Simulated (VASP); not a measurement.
# MgO (R-3m) in VASP: single point with PBEsol

Aim: the single point of MgO with PBEsol.

Everything below comes from runs of VASP 6.6.1. Logs are shortened: lines on timing, memory, paths and dates and some standing lists are left out, and cuts for length are marked.

### 1 The cell of the first run

It takes space group R-3m (No. 166, trigonal). The conventional cell has a = 2.936 Å, b = 2.936 Å, c = 7.339 Å, α = 90.00°, β = 90.00°, γ = 120.00°. Mg (site symmetry -3m) has 6 O at 2.09 Å within 2.8 Å. O (site symmetry -3m) has 6 Mg at 2.09 Å within 2.8 Å.

### 2 Single point, PBEsol

Contents of INCAR:

```
SYSTEM = MgO
PREC = Accurate ; ENCUT = 600
EDIFF = 1E-6 ; ISMEAR = 0
SIGMA = 0.01 ; LREAL = .False.
LASPH = .True. ; NELM = 120
ALGO = Normal ; ISIF = 2
LWAVE = .False. ; LCHARG = .False.
GGA = PS ; NBANDS = 11
GGA_COMPAT = .False.
```

Contents of KPOINTS:

```
regular mesh
0
Gamma
  9 9 9
  0 0 0
```

Contents of POSCAR:

```
MgO
1.0
    0.0285407406      2.1043081496      2.1043081496
    2.1043081496      0.0285407406      2.1043081496
    2.1043081496      2.1043081496      0.0285407406
Mg O
1 1
Direct
    0.0000000000      0.0000000000      0.0000000000
    0.5000000000      0.5000000000      0.5000000000
```

Potentials or basis: VASP PAW PBE potentials, release 64 (Mg, O).

Started as:

```
$ cat potpaw_PBE.64/Mg/POTCAR potpaw_PBE.64/O/POTCAR > POTCAR
$ mpirun -np 1 vasp_std > vasp.out
```

OUTCAR:

```text
SYSTEM = MgO
   PREC = Accurate
   ENCUT = 600
   EDIFF = 1E-6
   ISMEAR = 0
   LREAL = .False.
   LASPH = .True.
   NELM = 120
   ISIF = 2
   GGA = PS

 ion  position               nearest neighbor table
   1  0.000  0.000  0.000-   2 2.09   2 2.09   2 2.09   2 2.09   2 2.09   2 2.09
   2  0.500  0.500  0.500-   1 2.09   1 2.09   1 2.09   1 2.09   1 2.09   1 2.09

  LATTYP: Found a trigonal (rhomboedric) cell.
 ALAT       =     2.9760779813
 COS(alpha) =     0.5135157724

  Lattice vectors:

 A1 = (   0.0285407406,   2.1043081496,   2.1043081496)
 A2 = (   2.1043081496,   0.0285407406,   2.1043081496)
 A3 = (   2.1043081496,   2.1043081496,   0.0285407406)

Analysis of symmetry for initial positions (statically):
=====================================================================
 Subroutine PRICEL returns:
 Original cell was already a primitive cell.

 Routine SETGRP: Setting up the symmetry group for a
 trigonal (rhombohedral) supercell.

 Subroutine GETGRP returns: Found 12 space group operations
 (whereof 12 operations were pure point group operations)
 out of a pool of 12 trial point group operations.

The static configuration has the point symmetry D_3d.

Analysis of symmetry for dynamics (positions and initial velocities):
=====================================================================
 Subroutine PRICEL returns:
 Original cell was already a primitive cell.

 Routine SETGRP: Setting up the symmetry group for a
 trigonal (rhombohedral) supercell.

 Subroutine GETGRP returns: Found 12 space group operations
 (whereof 12 operations were pure point group operations)
 out of a pool of 12 trial point group operations.

The dynamic configuration has the point symmetry D_3d.

 Subroutine INISYM returns: Found 12 space group operations
 (whereof 12 operations are pure point group operations),
 and found     1 'primitive' translations

----------------------------------------------------------------------------------------

                                     Primitive cell

  volume of cell :      18.2571

  direct lattice vectors                    reciprocal lattice vectors
     0.028540741  2.104308150  2.104308150    -0.242497261  0.239252281  0.239252281
     2.104308150  0.028540741  2.104308150     0.239252281 -0.242497261  0.239252281
     2.104308150  2.104308150  0.028540741     0.239252281  0.239252281 -0.242497261

  length of vectors
     2.976077981  2.976077981  2.976077981     0.416279029  0.416279029  0.416279029

  position of ions in fractional coordinates (direct lattice)
     0.000000000  0.000000000  0.000000000
     0.500000000  0.500000000  0.500000000

  ion indices of the primitive-cell ions
   primitive index   ion index
                 1           1
                 2           2

----------------------------------------------------------------------------------------

 KPOINTS: regular mesh

Automatic generation of k-mesh.
 Grid dimensions read from file:
 generate k-points for:    9    9    9

 Generating k-lattice:

  Cartesian coordinates                     Fractional coordinates (reciprocal lattice)
    -0.026944140  0.026583587  0.026583587     0.111111111  0.000000000  0.000000000
     0.026583587 -0.026944140  0.026583587     0.000000000  0.111111111  0.000000000
     0.026583587  0.026583587 -0.026944140     0.000000000  0.000000000  0.111111111

  Length of vectors
     0.046253225  0.046253225  0.046253225

  Shift w.r.t. Gamma in fractional coordinates (k-lattice)
     0.000000000  0.000000000  0.000000000

 Subroutine IBZKPT returns following result:
 ===========================================

 Found     85 irreducible k-points:

 Following reciprocal coordinates:
            Coordinates               Weight
  0.000000  0.000000  0.000000      1.000000
  0.111111 -0.000000 -0.000000      6.000000
  0.222222  0.000000  0.000000      6.000000
  0.333333  0.000000  0.000000      6.000000
  0.444444  0.000000  0.000000      6.000000
  0.111111  0.111111 -0.000000      6.000000
[... 16 lines left out ...]
 -0.333333  0.333333  0.000000      6.000000
  0.444444  0.444444 -0.000000      6.000000
 [... further k-points ...]
   k-points           NKPTS =     85   k-points in BZ     NKDIM =     85   number of bands    NBANDS=     11
   number of dos      NEDOS =    301   number of ions     NIONS =      2
   total plane-waves  NPLWV =  13824
   dimension x,y,z NGX =    24 NGY =   24 NGZ =   24
   dimension x,y,z NGXF=    48 NGYF=   48 NGZF=   48
   ions per type =               1   1
   NGX,Y,Z   is equivalent  to a cutoff of  13.41, 13.41, 13.41 a.u.
   NGXF,Y,Z  is equivalent  to a cutoff of  26.81, 26.81, 26.81 a.u.
 SYSTEM =  MgO
   PREC   = accura    normal or accurate (medium, high low for compatibility)
   ISTART =      0    job   : 0-new  1-cont  2-samecut
   ICHARG =      2    charge: 1-file 2-atom 10-const
   ISPIN  =      1    spin polarized calculation?
   LNONCOLLINEAR =      F non collinear calculations
   LSORBIT =      F    spin-orbit coupling
   LASPH  =      T    aspherical Exc in radial PAW
   ENCUT  =  600.0 eV  44.10 Ry    6.64 a.u.   5.94  5.94  5.94*2*pi/ulx,y,z
   NELM   =    120;   NELMIN=  2; NELMDL= -5     # of ELM steps
   EDIFF  = 0.1E-05   stopping-criterion for ELM
   LREAL  =      F    real-space projection
   EDIFFG = 0.1E-04   stopping-criterion for IOM
   NSW    =      0    number of steps for IOM
   IBRION =     -1    ionic relax: 0-MD 1-quasi-New 2-CG
   NFREE  =      0    steps in history (QN), initial steepest desc. (CG)
   ISIF   =      2    stress and relaxation
   ISYM   =      2    0-nonsym 1-usesym 2-fastsym
   POTIM  = 0.5000    time-step for ionic-motion
   TEBEG  =    0.0;   TEEND  =   0.0 temperature during run
   PSTRESS=    0.0 pullay stress
   NELECT =       8.0000    total number of electrons
   NUPDOWN=      -1.0000    fix difference up-down
   EMIN   =  10.00;   EMAX   =-10.00  energy-range for DOS
   EFERMI =   0.00;   METHOD = LEGACY
   ISMEAR =     0;   SIGMA  =   0.01  broadening in eV -4-tet -1-fermi 0-gaus
   EFERMI_NEDOS =   21; number of points for ismear=-14 and -15
   IALGO  =     38    algorithm
   IMIX   =      4    mixing-type and parameters
     AMIX     =   0.40;   BMIX     =  1.00
     AMIX_MAG =   1.60;   BMIX_MAG =  1.00
  volume/ion in A,a.u.               =       9.13        61.60
  Fermi-wavevector in a.u.,A,eV,Ry     =   1.243448  2.349775 21.036813  1.546162
  Thomas-Fermi vector in A             =   2.377758
   LORBIT       =      0    0 simple, 1 ext, 2 COOP (PROOUT), +10 PAW based schemes
   GGA     = PS    functional components
   LHFCALC =     F    Hartree Fock is set to
   AEXX    =    0.0000 exact exchange contribution
   IVDW    =     0    specifies the selected vdW correction
   LEPSILON=     F    determine dielectric tensor
   LRPA    =     F    only Hartree local field effects (RPA)
 non-spin polarized calculation
 Gauss-broadening in eV      SIGMA  =   0.01
  energy-cutoff  :      600.00
  volume of cell :       18.26
 maximum number of plane-waves:       622
   NGX = 11   NGY = 11   NGZ = 11

 number of electron       8.0000002 magnetization

 Free energy of the ion-electron system (eV)
  ---------------------------------------------------
  ext. energy  EPLUGINS =         0.00000000
  ---------------------------------------------------
  free energy    TOTEN  =       -12.50587897 eV

  energy without entropy =      -12.50587897  energy(sigma->0) =      -12.50587897

 E-fermi :   3.3658     XC(G=0): -11.4221

 val. band max:        3.2961741179   @ k =   0.0000   0.0000   0.0000
 cond. band min:       8.0955340803   @ k =   0.0000   0.0000   0.0000
 fundamental gap:      4.7993599624
 Fermi energy:         3.3658415250

 k-point     1 :       0.0000    0.0000    0.0000
  band No.  band energies     occupation
      1     -14.0844      2.00000
      2       3.1345      2.00000
      3       3.2962      2.00000
      4       3.2962      2.00000
      5       8.0955      0.00000
      6      18.6130      0.00000
      7      19.2059      0.00000
      8      19.2059      0.00000
      9      22.8953      0.00000
     10      24.8232      0.00000
     11      24.8232      0.00000

 k-point     2 :       0.1111   -0.0000   -0.0000
  band No.  band energies     occupation
      1     -13.9450      2.00000
      2       2.4722      2.00000
      3       3.0678      2.00000
      4       3.2053      2.00000
      5       8.8508      0.00000
      6      17.6089      0.00000
      7      19.0040      0.00000
      8      19.4993      0.00000
      9      23.9191      0.00000
     10      24.0742      0.00000
     11      24.9031      0.00000

 k-point     3 :       0.2222    0.0000    0.0000
  band No.  band energies     occupation
      1     -13.5691      2.00000
      2       0.9257      2.00000
      3       2.8534      2.00000
      4       2.9844      2.00000
      5      10.1526      0.00000
      6      16.0612      0.00000
      7      19.5923      0.00000
      8      19.9937      0.00000
      9      23.2192      0.00000
     10      23.5810      0.00000
     11      25.6093      0.00000

 k-point     4 :       0.3333    0.0000    0.0000
  band No.  band energies     occupation
      1     -13.0918      2.00000
      2      -0.5212      2.00000
      3       2.6263      2.00000
      4       2.7473      2.00000
      5      10.9304      0.00000
      6      15.6804      0.00000
      7      19.6691      0.00000
      8      19.9587      0.00000
      9      23.9710      0.00000
     10      24.5219      0.00000
     11      24.8824      0.00000

 k-point     5 :       0.4444    0.0000    0.0000
  band No.  band energies     occupation
      1     -12.7424      2.00000
      2      -1.3981      2.00000
      3       2.4850      2.00000
      4       2.5998      2.00000
      5      11.0781      0.00000
      6      16.0006      0.00000
      7      19.4641      0.00000
      8      19.7334      0.00000
      9      24.3568      0.00000
     10      25.3442      0.00000
     11      25.9271      0.00000
[... 211 lines left out ...]
 k-point    21 :       0.4444    0.3333   -0.0000
  band No.  band energies     occupation
      1     -12.6117      2.00000
      2      -0.6527      2.00000
      3       1.7474      2.00000
      4       1.9377      2.00000
      5      12.7544      0.00000
      6      13.6614      0.00000
      7      16.5566      0.00000
      8      21.6870      0.00000
      9      22.0975      0.00000
     10      28.9797      0.00000
     11      30.1322      0.00000

 k-point    22 :      -0.4444    0.3333    0.0000
  band No.  band energies     occupation
      1     -12.4430      2.00000
      2      -0.5657      2.00000
      3       0.8428      2.00000
      4       1.9604      2.00000
      5      13.0343      0.00000
      6      14.9415      0.00000
      7      16.0420      0.00000
      8      21.4392      0.00000
      9      21.9212      0.00000
     10      28.8877      0.00000
     11      30.6473      0.00000

 k-point    23 :      -0.3333    0.3333    0.0000
  band No.  band energies     occupation
      1     -12.4508      2.00000
      2      -0.0770      2.00000
      3       0.0635      2.00000
      4       2.1283      2.00000
      5      13.4612      0.00000
      6      15.4760      0.00000
      7      16.0137      0.00000
      8      21.0409      0.00000
      9      22.3726      0.00000
     10      26.4483      0.00000
     11      30.9291      0.00000

 k-point    24 :       0.4444    0.4444   -0.0000
  band No.  band energies     occupation
      1     -12.4890      2.00000
      2      -0.9245      2.00000
      3       1.7948      2.00000
      4       1.9627      2.00000
      5      12.2688      0.00000
      6      13.3735      0.00000
      7      16.4623      0.00000
      8      22.2031      0.00000
      9      22.4751      0.00000
     10      29.1295      0.00000
     11      29.9105      0.00000

 [... further k-points ...]

------------------------ aborting loop because EDIFF is reached ----------------------------------------

  FORCE on cell =-STRESS in cart. coord.  units (eV):
  Direction    XX          YY          ZZ          XY          YZ          ZX
  --------------------------------------------------------------------------------------
  -------------------------------------------------------------------------------------
  Total        0.3827488      0.3827488      0.3827488     -0.2391174     -0.2391174     -0.2391174
  in kB       33.5886427     33.5886427     33.5886427    -20.9840745    -20.9840745    -20.9840745
  external PRESSURE =      33.5886427 kB  Pullay stress =       0.0000000 kB

 VOLUME and BASIS-vectors are now :
 -----------------------------------------------------------------------------
  energy-cutoff  :      600.00
  volume of cell :       18.26
      direct lattice vectors                 reciprocal lattice vectors
     0.028540741  2.104308150  2.104308150    -0.242497261  0.239252281  0.239252281
     2.104308150  0.028540741  2.104308150     0.239252281 -0.242497261  0.239252281
     2.104308150  2.104308150  0.028540741     0.239252281  0.239252281 -0.242497261

 POSITION                                       TOTAL-FORCE (eV/Angst)
 -----------------------------------------------------------------------------------
      0.00000      0.00000      0.00000         0.000000     -0.000000     -0.000000
      2.11858      2.11858      2.11858        -0.000000      0.000000      0.000000
 -----------------------------------------------------------------------------------
    total drift:                               -0.000000     -0.000000      0.000000

  FREE ENERGIE OF THE ION-ELECTRON SYSTEM (eV)
  ---------------------------------------------------
  free  energy   TOTEN  =       -12.5058789689 eV

  energy  without entropy=      -12.5058789689  energy(sigma->0) =      -12.50587897
```

It took 12 s on 1 thread of Intel Xeon 8481C, shared host; peak memory 0.16 GiB.

Results:

```
Free energy            : -12.5059 eV
Pressure               : 3.4 GPa
Band gap on the k mesh : 4.80 eV
```

Stress tensor (GPa, compression positive):
```
 3.36 -2.10 -2.10
-2.10  3.36 -2.10
-2.10 -2.10  3.36
```

Caveat: the cell stands under pressure; the PAW data sets were made with another functional, which shifts forces and pressure a little.
